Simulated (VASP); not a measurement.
# Cu in VASP: a series of runs

The runs below take Cu through single point, with PBE.

Everything below comes from runs of VASP 6.6.1. Logs are shortened: lines on timing, memory, paths and dates and some standing lists are left out, and cuts for length are marked.

**1. The cell of the first run**

The cell holds a slab with vacuum, 5 atoms: a = 2.566 Å, b = 3.630 Å, c = 26.963 Å, α = 90.00°, β = 90.00°, γ = 90.00°.

**2. Single point, PBE**

The input, INCAR:

```
SYSTEM = Cu
  PREC = Accurate
  ENCUT = 520
  EDIFF = 1E-6
  ISMEAR = -1
  SIGMA = 0.05
  LREAL = .FALSE.
  LASPH = .TRUE.
  NELM = 80
  ALGO = Normal
  ISIF = 2
  LWAVE = .FALSE.
  LCHARG = .TRUE.
  LDIPOL = .TRUE.
  IDIPOL = 3
  DIPOL = 0.5 0.5 0.500
  GGA = PE
  LELF = .TRUE.
  LVHAR = .TRUE.
  LVACPOTAV = .TRUE.
  NBANDS = 36
```

The input, KPOINTS:

```
Automatic mesh
0
G
  16 11 1
  0 0 0
```

The input, POSCAR:

```
Cu
1.0
    2.5664536728      0.0000000000      0.0000000000
    0.0000000000      3.6295135912      0.0000000000
    0.0000000000      0.0000000000     26.9627000000
Cu
5
Direct
    0.0000000000      0.0000000000      0.4079704965
    0.5000000000      0.5000000000      0.4511598242
    0.0000000000      0.0000000000      0.4999999999
    0.5000000000      0.5000000000      0.5488401761
    0.0000000000      0.0000000000      0.5920295035
```

Potentials or basis: VASP PAW PBE potentials, release 64 (Cu).

Started as:

```sh
$ cat potpaw_PBE.64/Cu/POTCAR > POTCAR
$ mpirun -np 1 vasp_std > vasp.out
```

OUTCAR:

```text
SYSTEM = Cu
   PREC = Accurate
   ENCUT = 520
   EDIFF = 1E-6
   ISMEAR = -1
   LREAL = .FALSE.
   LASPH = .TRUE.
   NELM = 80
   ISIF = 2
   GGA = PE

 ion  position               nearest neighbor table
   1  0.000  0.000  0.408-   3 2.48   2 2.51   2 2.51   2 2.51   2 2.51
   2  0.500  0.500  0.451-   1 2.51   1 2.51   1 2.51   1 2.51   3 2.58   3 2.58   3 2.58   3 2.58
                             4 2.63
   3  0.000  0.000  0.500-   1 2.48   5 2.48   2 2.58   2 2.58   2 2.58   2 2.58   4 2.58   4 2.58
                             4 2.58   4 2.58
   4  0.500  0.500  0.549-   5 2.51   5 2.51   5 2.51   5 2.51   3 2.58   3 2.58   3 2.58   3 2.58
                             2 2.63
   5  0.000  0.000  0.592-   3 2.48   4 2.51   4 2.51   4 2.51   4 2.51

  LATTYP: Found a simple orthorhombic cell.
 ALAT       =     2.5664536728
 B/A-ratio  =     1.4142135623
 C/A-ratio  =    10.5058198735

  Lattice vectors:

 A1 = (   2.5664536728,   0.0000000000,   0.0000000000)
 A2 = (   0.0000000000,   3.6295135912,   0.0000000000)
 A3 = (   0.0000000000,   0.0000000000,  26.9627000000)

Analysis of symmetry for initial positions (statically):
=====================================================================
 Subroutine PRICEL returns:
 Original cell was already a primitive cell.

 Routine SETGRP: Setting up the symmetry group for a
 simple orthorhombic supercell.

 Subroutine GETGRP returns: Found  8 space group operations
 (whereof  8 operations were pure point group operations)
 out of a pool of  8 trial point group operations.

The static configuration has the point symmetry D_2h.

Analysis of symmetry for dynamics (positions and initial velocities):
=====================================================================
 Subroutine PRICEL returns:
 Original cell was already a primitive cell.

 Routine SETGRP: Setting up the symmetry group for a
 simple orthorhombic supercell.

 Subroutine GETGRP returns: Found  8 space group operations
 (whereof  8 operations were pure point group operations)
 out of a pool of  8 trial point group operations.

The dynamic configuration has the point symmetry D_2h.

 Subroutine INISYM returns: Found  8 space group operations
 (whereof  8 operations are pure point group operations),
 and found     1 'primitive' translations

----------------------------------------------------------------------------------------

                                     Primitive cell

  volume of cell :     251.1570

  direct lattice vectors                    reciprocal lattice vectors
[... 104 lines left out ...]
   NELECT =      55.0000    total number of electrons
   NUPDOWN=      -1.0000    fix difference up-down
   EMIN   =  10.00;   EMAX   =-10.00  energy-range for DOS
   EFERMI =   0.00;   METHOD = LEGACY
   ISMEAR =    -1;   SIGMA  =   0.05  broadening in eV -4-tet -1-fermi 0-gaus
   EFERMI_NEDOS =   21; number of points for ismear=-14 and -15
   IALGO  =     38    algorithm
   IMIX   =      4    mixing-type and parameters
     AMIX     =   0.40;   BMIX     =  1.00
     AMIX_MAG =   1.60;   BMIX_MAG =  1.00
  volume/ion in A,a.u.               =      50.23       338.98
  Fermi-wavevector in a.u.,A,eV,Ry     =   0.986766  1.864717 13.248078  0.973706
  Thomas-Fermi vector in A             =   2.118170
   LORBIT       =      0    0 simple, 1 ext, 2 COOP (PROOUT), +10 PAW based schemes
   GGA     = PE    functional components
   LHFCALC =     F    Hartree Fock is set to
   AEXX    =    0.0000 exact exchange contribution
   IVDW    =     0    specifies the selected vdW correction
   LEPSILON=     F    determine dielectric tensor
   LRPA    =     F    only Hartree local field effects (RPA)
 non-spin polarized calculation
  energy-cutoff  :      520.00
  volume of cell :      251.16
 maximum number of plane-waves:      6814
 NGX is ok and might be reduce to    20

 dipolmoment           0.000000      0.000000      0.000000 electrons x Angstroem

 number of electron      54.9999962 magnetization

 dipolmoment           0.000000      0.000000     -0.000000 electrons x Angstroem

 Free energy of the ion-electron system (eV)
  ---------------------------------------------------
  ext. energy  EPLUGINS =         0.00000000
  ---------------------------------------------------
  free energy    TOTEN  =       -16.87046993 eV

  energy without entropy =      -16.85246755  energy(sigma->0) =      -16.86146874

 E-fermi :  -1.5159     XC(G=0):  -3.7378

 val. band max:       -1.5171067231   @ k =   0.0625   0.4545   0.0000
 cond. band min:      -1.5149718976   @ k =   0.3125   0.0000   0.0000
 fundamental gap:      0.0021348256
 Fermi energy:        -1.5159145035

 k-point     1 :       0.0000    0.0000    0.0000
  band No.  band energies     occupation
      1     -10.0692      2.00000
      2      -8.1393      2.00000
      3      -6.0774      2.00000
      4      -5.8722      2.00000
      5      -5.4514      2.00000
      6      -5.4239      2.00000
[... 925 lines left out ...]
     35       5.4561      0.00000
     36       5.5651      0.00000

 [... further k-points ...]

------------------------ aborting loop because EDIFF is reached ----------------------------------------

 vacuum level on the upper side and lower side of the slab       (xc-potential included)        -0.104        -0.104

  FORCE on cell =-STRESS in cart. coord.  units (eV):
  Direction    XX          YY          ZZ          XY          YZ          ZX
  --------------------------------------------------------------------------------------
  -------------------------------------------------------------------------------------
  Total       -1.3843120     -1.3275798      0.1532927     -0.0000000      0.0000000      0.0000000
  in kB       -8.8307856     -8.4688799      0.9778829     -0.0000000      0.0000000      0.0000000
  external PRESSURE =      -5.4405942 kB  Pullay stress =       0.0000000 kB

 VOLUME and BASIS-vectors are now :
 -----------------------------------------------------------------------------
  energy-cutoff  :      520.00
  volume of cell :      251.16
      direct lattice vectors                 reciprocal lattice vectors
     2.566453673  0.000000000  0.000000000     0.389642724  0.000000000  0.000000000
     0.000000000  3.629513591  0.000000000     0.000000000  0.275519012  0.000000000
     0.000000000  0.000000000 26.962700000     0.000000000  0.000000000  0.037088274

 POSITION                                       TOTAL-FORCE (eV/Angst)
 -----------------------------------------------------------------------------------
      0.00000      0.00000     10.99999         0.000000     -0.000000     -0.035720
      1.28323      1.81476     12.16449         0.000000     -0.000000     -0.002273
      0.00000      0.00000     13.48135         0.000000     -0.000000      0.000000
      1.28323      1.81476     14.79821         0.000000     -0.000000      0.002273
      0.00000      0.00000     15.96271         0.000000      0.000000      0.035720
 -----------------------------------------------------------------------------------
    total drift:                               -0.000000      0.000000     -0.000005

  FREE ENERGIE OF THE ION-ELECTRON SYSTEM (eV)
  ---------------------------------------------------
  free  energy   TOTEN  =       -16.8704699266 eV

  energy  without entropy=      -16.8524675507  energy(sigma->0) =      -16.86146874

 vacuum level on the upper side and lower side of the slab         2.839         2.839
```

OSZICAR:

```text
N       E                     dE             d eps       ncg     rms          rms(c)
DAV:   1     0.447335467694E+03    0.44734E+03   -0.22240E+04  3888   0.159E+03
DAV:   2     0.103582073073E+02   -0.43698E+03   -0.41997E+03  3908   0.351E+02
DAV:   3    -0.196651493532E+02   -0.30023E+02   -0.28917E+02  4424   0.145E+02
[... 17 lines left out ...]
DAV:  21    -0.168704645658E+02   -0.17345E-04   -0.75912E-07  2780   0.122E-02    0.162E-03
DAV:  22    -0.168704672322E+02   -0.26664E-05   -0.32386E-07  2796   0.127E-02    0.302E-04
DAV:  23    -0.168704684129E+02   -0.11808E-05   -0.81017E-08  2760   0.265E-03    0.252E-04
DAV:  24    -0.168704696217E+02   -0.12087E-05   -0.49593E-08  2696   0.375E-03    0.193E-04
DAV:  25    -0.168704699266E+02   -0.30497E-06   -0.13690E-08  2600   0.250E-03
   1 F= -.16870470E+02 E0= -.16861469E+02  d E =-.180024E-01
```

Wall time 7.1 min (1 thread of Intel Xeon 6975P-C (Granite Rapids), shared host); peak memory 0.54 GiB.

Results:

```
Free energy                     : -16.8705 eV
Largest force                   : 0.036 eV/Å
Band gap on the k mesh          : zero (an odd number of electrons rules out a gap without spin polarisation)
Work function of the upper face : 4.35 eV
Work function of the lower face : 4.35 eV
```

Forces on the atoms (eV/Å):
```
Cu   0.000  0.000 -0.036
Cu   0.000  0.000 -0.002
Cu   0.000  0.000  0.000
Cu   0.000  0.000  0.002
Cu   0.000  0.000  0.036
```

**3. Single point, PBE**

The input, INCAR:

```
PREC = Accurate ; ENCUT = 520
EDIFF = 1E-6 ; ISMEAR = -1
SIGMA = 0.05 ; LREAL = False
LASPH = True ; NELM = 80
ALGO = Normal ; ISIF = 2
LWAVE = False ; LCHARG = False
LDIPOL = True ; IDIPOL = 3
DIPOL = 0.5 0.5 0.500 ; GGA = PE
NBANDS = 36
```

The input, KPOINTS:

```
regular mesh
0
Gamma
  16 11 1
```

POSCAR is that of step 2.

Potentials or basis: VASP PAW PBE potentials, release 64 (Cu).

Started as:

```sh
$ cat potpaw_PBE.64/Cu/POTCAR > POTCAR
$ mpirun -np 1 vasp_std > vasp.out
```

OUTCAR:

```text
PREC = Accurate
   ENCUT = 520
   EDIFF = 1E-6
   ISMEAR = -1
   LREAL = False
   LASPH = True
   NELM = 80
   ISIF = 2
   GGA = PE

 ion  position               nearest neighbor table
   1  0.000  0.000  0.408-   3 2.48   2 2.51   2 2.51   2 2.51   2 2.51
   2  0.500  0.500  0.451-   1 2.51   1 2.51   1 2.51   1 2.51   3 2.58   3 2.58   3 2.58   3 2.58
                             4 2.63
   3  0.000  0.000  0.500-   1 2.48   5 2.48   2 2.58   2 2.58   2 2.58   2 2.58   4 2.58   4 2.58
                             4 2.58   4 2.58
   4  0.500  0.500  0.549-   5 2.51   5 2.51   5 2.51   5 2.51   3 2.58   3 2.58   3 2.58   3 2.58
                             2 2.63
   5  0.000  0.000  0.592-   3 2.48   4 2.51   4 2.51   4 2.51   4 2.51

  LATTYP: Found a simple orthorhombic cell.
 ALAT       =     2.5664536728
 B/A-ratio  =     1.4142135623
[... 1146 lines left out ...]
  in kB       -8.8307856     -8.4688799      0.9778829     -0.0000000      0.0000000      0.0000000
  external PRESSURE =      -5.4405942 kB  Pullay stress =       0.0000000 kB

 VOLUME and BASIS-vectors are now :
 -----------------------------------------------------------------------------
  energy-cutoff  :      520.00
  volume of cell :      251.16
      direct lattice vectors                 reciprocal lattice vectors
     2.566453673  0.000000000  0.000000000     0.389642724  0.000000000  0.000000000
     0.000000000  3.629513591  0.000000000     0.000000000  0.275519012  0.000000000
     0.000000000  0.000000000 26.962700000     0.000000000  0.000000000  0.037088274

 POSITION                                       TOTAL-FORCE (eV/Angst)
 -----------------------------------------------------------------------------------
      0.00000      0.00000     10.99999         0.000000     -0.000000     -0.035720
      1.28323      1.81476     12.16449         0.000000     -0.000000     -0.002273
      0.00000      0.00000     13.48135         0.000000     -0.000000      0.000000
      1.28323      1.81476     14.79821         0.000000     -0.000000      0.002273
      0.00000      0.00000     15.96271         0.000000      0.000000      0.035720
 -----------------------------------------------------------------------------------
    total drift:                               -0.000000      0.000000     -0.000005

  FREE ENERGIE OF THE ION-ELECTRON SYSTEM (eV)
  ---------------------------------------------------
  free  energy   TOTEN  =       -16.8704699266 eV

  energy  without entropy=      -16.8524675507  energy(sigma->0) =      -16.86146874

 vacuum level on the upper side and lower side of the slab         2.780         2.780
```

OSZICAR:

```text
N       E                     dE             d eps       ncg     rms          rms(c)
DAV:   1     0.447335467694E+03    0.44734E+03   -0.22240E+04  3888   0.159E+03
DAV:   2     0.103582073073E+02   -0.43698E+03   -0.41997E+03  3908   0.351E+02
DAV:   3    -0.196651493532E+02   -0.30023E+02   -0.28917E+02  4424   0.145E+02
[... 17 lines left out ...]
DAV:  21    -0.168704645658E+02   -0.17345E-04   -0.75912E-07  2780   0.122E-02    0.162E-03
DAV:  22    -0.168704672322E+02   -0.26664E-05   -0.32386E-07  2796   0.127E-02    0.302E-04
DAV:  23    -0.168704684129E+02   -0.11808E-05   -0.81017E-08  2760   0.265E-03    0.252E-04
DAV:  24    -0.168704696217E+02   -0.12087E-05   -0.49593E-08  2696   0.375E-03    0.193E-04
DAV:  25    -0.168704699266E+02   -0.30497E-06   -0.13690E-08  2600   0.250E-03
   1 F= -.16870470E+02 E0= -.16861469E+02  d E =-.180024E-01
```

stdout:

```text
POSCAR found type information on POSCAR Cu
 POSCAR found :  1 types and       5 ions
 scaLAPACK will be used
 LDA part: xc-table for (Slater+PW92), standard interpolation
 POSCAR, INCAR and KPOINTS ok, starting setup
 FFT: planning ... GRIDC
 FFT: planning ... GRID_SOFT
 FFT: planning ... GRID
 WAVECAR not read
 entering main loop
```

Wall time 7 min (1 thread of Intel Xeon 6975P-C (Granite Rapids), shared host); peak memory 0.54 GiB.

Results:

| Quantity | Value |
| --- | --- |
| Free energy | -16.8705 eV |
| Largest force | 0.036 eV/Å |
| Band gap on the k mesh | zero (an odd number of electrons rules out a gap without spin polarisation) |

Forces in eV/Å, atoms in the order of the input:
```
Cu   0.000  0.000 -0.036
Cu   0.000  0.000 -0.002
Cu   0.000  0.000  0.000
Cu   0.000  0.000  0.002
Cu   0.000  0.000  0.036
```

Levels at points of the mesh, in eV from the Fermi level:
| k point | band 25 | band 26 | band 27 | band 28 | band 29 | band 30 | band 31 | band 32 |
| --- | --- | --- | --- | --- | --- | --- | --- | --- |
| (0.00, 0.00, 0.00) | -1.59 | -1.48 | -1.40 | -1.18 | 0.60 | 2.66 | 3.17 | 4.23 |
| (0.50, 0.00, 0.00) | -1.41 | -0.11 | 0.00 | 0.66 | 0.88 | 1.94 | 4.60 | 5.33 |
